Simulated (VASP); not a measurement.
# Si3N4 (Nierite) (P31c) in VASP: single point with PBE

Aim: the single point of Si3N4 (Nierite) with PBE.

Everything below comes from runs of VASP 6.6.1. Logs are shortened: lines on timing, memory, paths and dates and some standing lists are left out, and cuts for length are marked.

## (1) The cell of the first run

It takes space group P31c (No. 159, trigonal). The conventional cell has a = 7.765 Å, b = 7.765 Å, c = 5.628 Å, α = 90.00°, β = 90.00°, γ = 120.00°. Si (site symmetry 1) has 4 N at 1.73 to 1.75 Å within 2.3 Å. Within 2.3 Å of Si (site symmetry 1) lie 4 N at 1.72 to 1.74 Å. N (site symmetry 3) has 3 Si at 1.73 Å within 2.3 Å. Within 2.3 Å of N (site symmetry 3) lie 3 Si at 1.73 Å. N (site symmetry 1) has 3 Si at 1.74 to 1.75 Å within 2.3 Å. Within 2.3 Å of N (site symmetry 1) lie 3 Si at 1.72 to 1.75 Å.

## (2) Single point, PBE

File INCAR:

```
ALGO = Normal
EDIFF = 1E-6
ENCUT = 520
GGA = PE
ISIF = 2
ISMEAR = -1
LASPH = True
LCHARG = False
LREAL = Auto
LWAVE = False
NBANDS = 84
NELM = 100
PREC = Accurate
SIGMA = 0.02
```

File KPOINTS:

```
k-points
0
Gamma
  4 4 5
```

File POSCAR:

```
Si3N4
1.0
    7.7650000000      0.0000000000      0.0000000000
   -3.8825000000      6.7246872604      0.0000000000
    0.0000000000      0.0000000000      5.6275000000
Si N
12 16
Direct
    0.5119131261      0.0823944889      0.1925079466
    0.9176055111      0.4295186372      0.1925079466
    0.5704813628      0.4880868739      0.1925079466
    0.0823944889      0.5119131261      0.6925079466
    0.4295186372      0.9176055111      0.6925079466
    0.4880868739      0.5704813628      0.6925079466
    0.1676192541      0.2535666468      0.9857572458
    0.7464333532      0.9140526073      0.9857572458
    0.0859473927      0.8323807459      0.9857572458
    0.2535666468      0.1676192541      0.4857572458
    0.9140526073      0.7464333532      0.4857572458
    0.8323807459      0.0859473927      0.4857572458
    0.0000000000      0.0000000000      0.9867190667
    0.0000000000      0.0000000000      0.4867190667
    0.3333333333      0.6666666667      0.6341183064
    0.6666666667      0.3333333333      0.1341183064
    0.3441666589      0.9543346072      0.9654620044
    0.0456653928      0.3898320517      0.9654620044
    0.6101679483      0.6558333411      0.9654620044
    0.9543346072      0.3441666589      0.4654620044
    0.3898320517      0.0456653928      0.4654620044
    0.6558333411      0.6101679483      0.4654620044
    0.3186679653      0.3159721434      0.2325936788
    0.6840278566      1.0026958219      0.2325936788
   -0.0026958219      0.6813320347      0.2325936788
    0.3159721434      0.3186679653      0.7325936788
    1.0026958219      0.6840278566      0.7325936788
    0.6813320347     -0.0026958219      0.7325936788
```

Potentials or basis: VASP PAW PBE potentials, release 64 (Si, N).

Launch:

```sh
$ cat potpaw_PBE.64/Si/POTCAR potpaw_PBE.64/N/POTCAR > POTCAR
$ mpirun -np 1 vasp_std > vasp.out
```

OUTCAR:

```text
EDIFF = 1E-6
   ENCUT = 520
   GGA = PE
   ISIF = 2
   ISMEAR = -1
   LASPH = True
   LREAL = Auto
   NELM = 100
   PREC = Accurate

 ion  position               nearest neighbor table
   1  0.512  0.082  0.193-  16 1.73  17 1.74  24 1.75  21 1.75  10 2.92   2 2.95   3 2.95   8 2.96
                            12 2.97   5 3.02   5 3.02   9 3.11
   2  0.918  0.430  0.193-  16 1.73  18 1.74  25 1.75  20 1.75  12 2.92   3 2.95   1 2.95   9 2.96
                            11 2.97   4 3.02   4 3.02   7 3.11
   3  0.570  0.488  0.193-  16 1.73  19 1.74  23 1.75  22 1.75  11 2.92   2 2.95   1 2.95   7 2.96
                            10 2.97   6 3.02   6 3.02   8 3.11
   4  0.082  0.512  0.693-  15 1.73  20 1.74  27 1.75  18 1.75   7 2.92   6 2.95   5 2.95  11 2.96
                             9 2.97   2 3.02   2 3.02  12 3.11
   5  0.430  0.918  0.693-  15 1.73  21 1.74  28 1.75  17 1.75   9 2.92   6 2.95   4 2.95  12 2.96
                             8 2.97   1 3.02   1 3.02  10 3.11
   6  0.488  0.570  0.693-  15 1.73  22 1.74  26 1.75  19 1.75   8 2.92   4 2.95   5 2.95  10 2.96
                             7 2.97   3 3.02   3 3.02  11 3.11
   7  0.168  0.254  0.986-  23 1.72  13 1.73  26 1.74  18 1.74   4 2.92   3 2.96   6 2.97   8 3.00
                             9 3.00  10 3.04  10 3.04   2 3.11
   8  0.746  0.914  0.986-  24 1.72  13 1.73  28 1.74  19 1.74   6 2.92   1 2.96   5 2.97   9 3.00
                             7 3.00  12 3.04  12 3.04   3 3.11
   9  0.086  0.832  0.986-  25 1.72  13 1.73  27 1.74  17 1.74   5 2.92   2 2.96   4 2.97   8 3.00
[... 9 lines left out ...]
  15  0.333  0.667  0.634-   5 1.73   4 1.73   6 1.73
  16  0.667  0.333  0.134-   2 1.73   1 1.73   3 1.73
  17  0.344  0.954  0.965-   1 1.74   9 1.74   5 1.75
  18  0.046  0.390  0.965-   2 1.74   7 1.74   4 1.75
[... 8 lines left out ...]
  27  0.003  0.684  0.733-  11 1.72   9 1.74   4 1.75
  28  0.681  0.997  0.733-  12 1.72   8 1.74   5 1.75

  LATTYP: Found a hexagonal cell.
 ALAT       =     7.7650000000
 C/A-ratio  =     0.7247263361

  Lattice vectors:

 A1 = (   7.7650000000,   0.0000000000,   0.0000000000)
 A2 = (  -3.8825000000,   6.7246872604,   0.0000000000)
 A3 = (   0.0000000000,   0.0000000000,   5.6275000000)

Analysis of symmetry for initial positions (statically):
=====================================================================
 Subroutine PRICEL returns:
 Original cell was already a primitive cell.

 Routine SETGRP: Setting up the symmetry group for a
 hexagonal supercell.

 Subroutine GETGRP returns: Found  6 space group operations
 (whereof  3 operations were pure point group operations)
 out of a pool of 24 trial point group operations.

The static configuration has the point symmetry C_3 .
 The point group associated with its full space group is C_3v.

Analysis of symmetry for dynamics (positions and initial velocities):
=====================================================================
 Subroutine PRICEL returns:
 Original cell was already a primitive cell.

 Routine SETGRP: Setting up the symmetry group for a
 hexagonal supercell.

 Subroutine GETGRP returns: Found  6 space group operations
 (whereof  3 operations were pure point group operations)
 out of a pool of 24 trial point group operations.

The dynamic configuration has the point symmetry C_3 .
 The point group associated with its full space group is C_3v.

 Subroutine INISYM returns: Found  6 space group operations
 (whereof  3 operations are pure point group operations),
 and found     1 'primitive' translations

----------------------------------------------------------------------------------------

                                     Primitive cell

  volume of cell :     293.8523

  direct lattice vectors                    reciprocal lattice vectors
     7.765000000  0.000000000  0.000000000     0.128783001  0.074352900  0.000000000
    -3.882500000  6.724687260  0.000000000     0.000000000  0.148705800  0.000000000
     0.000000000  0.000000000  5.627500000     0.000000000  0.000000000  0.177698801

  length of vectors
     7.765000000  7.765000000  5.627500000     0.148705800  0.148705800  0.177698801

  position of ions in fractional coordinates (direct lattice)
     0.511913126  0.082394489  0.192507947
     0.917605511  0.429518637  0.192507947
     0.570481363  0.488086874  0.192507947
     0.082394489  0.511913126  0.692507947
     0.429518637  0.917605511  0.692507947
     0.488086874  0.570481363  0.692507947
[... 20 lines left out ...]
     0.002695822  0.684027857  0.732593679
     0.681332035  0.997304178  0.732593679

  ion indices of the primitive-cell ions
   primitive index   ion index
                 1           1
                 2           2
                 3           3
                 4           4
                 5           5
                 6           6
[... 20 lines left out ...]
                27          27
                28          28

----------------------------------------------------------------------------------------

 KPOINTS: k-points

Automatic generation of k-mesh.
 Grid dimensions read from file:
 generate k-points for:    4    4    5

 Generating k-lattice:

  Cartesian coordinates                     Fractional coordinates (reciprocal lattice)
     0.032195750  0.018588225  0.000000000     0.250000000  0.000000000  0.000000000
     0.000000000  0.037176450  0.000000000     0.000000000  0.250000000  0.000000000
     0.000000000  0.000000000  0.035539760     0.000000000  0.000000000  0.200000000

  Length of vectors
     0.037176450  0.037176450  0.035539760

  Shift w.r.t. Gamma in fractional coordinates (k-lattice)
     0.000000000  0.000000000  0.000000000

 Subroutine IBZKPT returns following result:
 ===========================================

 Found     14 irreducible k-points:

 Following reciprocal coordinates:
            Coordinates               Weight
  0.000000  0.000000  0.000000      1.000000
  0.250000  0.000000  0.000000      6.000000
  0.500000  0.000000  0.000000      3.000000
  0.250000  0.250000  0.000000      6.000000
  0.000000  0.000000  0.200000      2.000000
  0.250000  0.000000  0.200000     12.000000
  0.500000  0.000000  0.200000      6.000000
  0.250000  0.250000  0.200000      6.000000
 -0.250000  0.500000  0.200000      6.000000
  0.000000  0.000000  0.400000      2.000000
  0.250000  0.000000  0.400000     12.000000
  0.500000  0.000000  0.400000      6.000000
  0.250000  0.250000  0.400000      6.000000
 -0.250000  0.500000  0.400000      6.000000
   k-points           NKPTS =     14   k-points in BZ     NKDIM =     14   number of bands    NBANDS=     84
   number of dos      NEDOS =    301   number of ions     NIONS =     28
   total plane-waves  NPLWV = 151200
   dimension x,y,z NGX =    60 NGY =   60 NGZ =   42
   dimension x,y,z NGXF=   120 NGYF=  120 NGZF=   84
   ions per type =              12  16
   NGX,Y,Z   is equivalent  to a cutoff of  12.85, 12.85, 12.41 a.u.
   NGXF,Y,Z  is equivalent  to a cutoff of  25.69, 25.69, 24.82 a.u.
 SYSTEM =  unknown system
   PREC   = accura    normal or accurate (medium, high low for compatibility)
   ISTART =      0    job   : 0-new  1-cont  2-samecut
   ICHARG =      2    charge: 1-file 2-atom 10-const
   ISPIN  =      1    spin polarized calculation?
   LNONCOLLINEAR =      F non collinear calculations
   LSORBIT =      F    spin-orbit coupling
   LASPH  =      T    aspherical Exc in radial PAW
   ENCUT  =  520.0 eV  38.22 Ry    6.18 a.u.  14.44 14.44 10.46*2*pi/ulx,y,z
   NELM   =    100;   NELMIN=  2; NELMDL= -5     # of ELM steps
   EDIFF  = 0.1E-05   stopping-criterion for ELM
   LREAL  =      T    real-space projection
   EDIFFG = 0.1E-04   stopping-criterion for IOM
   NSW    =      0    number of steps for IOM
   IBRION =     -1    ionic relax: 0-MD 1-quasi-New 2-CG
   NFREE  =      0    steps in history (QN), initial steepest desc. (CG)
   ISIF   =      2    stress and relaxation
   ISYM   =      2    0-nonsym 1-usesym 2-fastsym
   POTIM  = 0.5000    time-step for ionic-motion
   TEBEG  =    0.0;   TEEND  =   0.0 temperature during run
   PSTRESS=    0.0 pullay stress
   NELECT =     128.0000    total number of electrons
   NUPDOWN=      -1.0000    fix difference up-down
   EMIN   =  10.00;   EMAX   =-10.00  energy-range for DOS
   EFERMI =   0.00;   METHOD = LEGACY
   ISMEAR =    -1;   SIGMA  =   0.02  broadening in eV -4-tet -1-fermi 0-gaus
   EFERMI_NEDOS =   21; number of points for ismear=-14 and -15
   IALGO  =     38    algorithm
   IMIX   =      4    mixing-type and parameters
     AMIX     =   0.40;   BMIX     =  1.00
     AMIX_MAG =   1.60;   BMIX_MAG =  1.00
  volume/ion in A,a.u.               =      10.49        70.82
  Fermi-wavevector in a.u.,A,eV,Ry     =   1.240991  2.345132 20.953754  1.540058
  Thomas-Fermi vector in A             =   2.375408
   LORBIT       =      0    0 simple, 1 ext, 2 COOP (PROOUT), +10 PAW based schemes
   GGA     = PE    functional components
   LHFCALC =     F    Hartree Fock is set to
   AEXX    =    0.0000 exact exchange contribution
   IVDW    =     0    specifies the selected vdW correction
   LEPSILON=     F    determine dielectric tensor
   LRPA    =     F    only Hartree local field effects (RPA)
 non-spin polarized calculation
  energy-cutoff  :      520.00
  volume of cell :      293.85
 maximum number of plane-waves:      7947
 NGX is ok and might be reduce to    60
   NGX = 29   NGY = 29   NGZ = 21

 number of electron     127.9999998 magnetization

 Free energy of the ion-electron system (eV)
  ---------------------------------------------------
  ext. energy  EPLUGINS =         0.00000000
  ---------------------------------------------------
  free energy    TOTEN  =      -229.02622419 eV

  energy without entropy =     -229.02622419  energy(sigma->0) =     -229.02622419

 E-fermi :   6.9025     XC(G=0): -10.7610

 val. band max:        6.4482774265   @ k =   0.5000   0.0000   0.0000
 cond. band min:      11.1319657263   @ k =   0.0000   0.0000   0.0000
 fundamental gap:      4.6836882998
 Fermi energy:         6.9025476424

 k-point     1 :       0.0000    0.0000    0.0000
  band No.  band energies     occupation
      1     -11.6117      2.00000
      2     -10.0450      2.00000
      3     -10.0450      2.00000
      4      -9.5832      2.00000
      5      -9.5832      2.00000
      6      -9.5178      2.00000
[... 1095 lines left out ...]
     75      13.2928      0.00000
     76      13.6049      0.00000
 [bands above 76 left out]

------------------------ aborting loop because EDIFF is reached ----------------------------------------

  FORCE on cell =-STRESS in cart. coord.  units (eV):
  Direction    XX          YY          ZZ          XY          YZ          ZX
  --------------------------------------------------------------------------------------
  -------------------------------------------------------------------------------------
  Total        6.9998612      6.9998612      7.2106422      0.0000000      0.0000000     -0.0000000
  in kB       38.1654999     38.1654999     39.3147457      0.0000000      0.0000000     -0.0000000
  external PRESSURE =      38.5485818 kB  Pullay stress =       0.0000000 kB

 VOLUME and BASIS-vectors are now :
 -----------------------------------------------------------------------------
  energy-cutoff  :      520.00
  volume of cell :      293.85
      direct lattice vectors                 reciprocal lattice vectors
     7.765000000  0.000000000  0.000000000     0.128783001  0.074352900  0.000000000
    -3.882500000  6.724687260  0.000000000     0.000000000  0.148705800  0.000000000
     0.000000000  0.000000000  5.627500000     0.000000000  0.000000000  0.177698801

 POSITION                                       TOTAL-FORCE (eV/Angst)
 -----------------------------------------------------------------------------------
      3.65511      0.55408      1.08334         0.002783     -0.016381     -0.002685
      5.45760      2.88838      1.08334         0.012795      0.010601     -0.002685
      2.53479      3.28223      1.08334        -0.015578      0.005781     -0.002685
     -1.34771      3.44246      3.89709        -0.015578     -0.005781     -0.002685
     -0.22739      6.17061      3.89709         0.002783      0.016381     -0.002685
      1.57510      3.83631      3.89709         0.012795     -0.010601     -0.002685
[... 20 lines left out ...]
     -2.63481      4.59987      4.12267         0.007054      0.005176     -0.001910
      1.41851      6.70656      4.12267         0.000956     -0.008696     -0.001910
 -----------------------------------------------------------------------------------
    total drift:                                0.000001      0.000002     -0.004125

  FREE ENERGIE OF THE ION-ELECTRON SYSTEM (eV)
  ---------------------------------------------------
  free  energy   TOTEN  =      -229.0262241947 eV

  energy  without entropy=     -229.0262241947  energy(sigma->0) =     -229.02622419
```

Run time: 16 min. Hardware: 1 thread of Intel Xeon Platinum 8375C at 2.90GHz (Ice Lake), shared host; peak memory 0.49 GiB.

Results:

```yaml
Free_energy: -229.0262 eV
Pressure: 3.9 GPa
Largest_force: 0.018 eV/Å
Band_gap_on_the_k_mesh: 4.68 eV, indirect (least direct gap 4.74 eV)
```

Forces on the atoms (eV/Å):
```
Si   0.003 -0.016 -0.003
Si   0.013  0.011 -0.003
Si  -0.016  0.006 -0.003
Si  -0.016 -0.006 -0.003
Si   0.003  0.016 -0.003
Si   0.013 -0.011 -0.003
Si   0.002 -0.006  0.000
Si   0.004  0.004  0.000
Si  -0.006  0.001  0.000
Si  -0.006 -0.001  0.000
Si   0.002  0.006  0.000
Si   0.004 -0.004  0.000
N    0.000  0.000  0.001
N    0.000  0.000  0.001
N    0.000  0.000  0.018
N    0.000  0.000  0.018
N    0.003  0.000 -0.002
N   -0.001  0.003 -0.002
N   -0.002 -0.003 -0.002
N   -0.002  0.003 -0.002
N    0.003  0.000 -0.002
N   -0.001 -0.003 -0.002
N    0.007 -0.005 -0.002
N    0.001  0.009 -0.002
N   -0.008 -0.004 -0.002
N   -0.008  0.004 -0.002
N    0.007  0.005 -0.002
N    0.001 -0.009 -0.002
```

Stress tensor (GPa, compression positive):
```
3.82 0.00 0.00
0.00 3.82 0.00
0.00 0.00 3.93
```

A k mesh can miss the band edges. A hybrid or GW would open this gap; PBE tends to underestimate it.
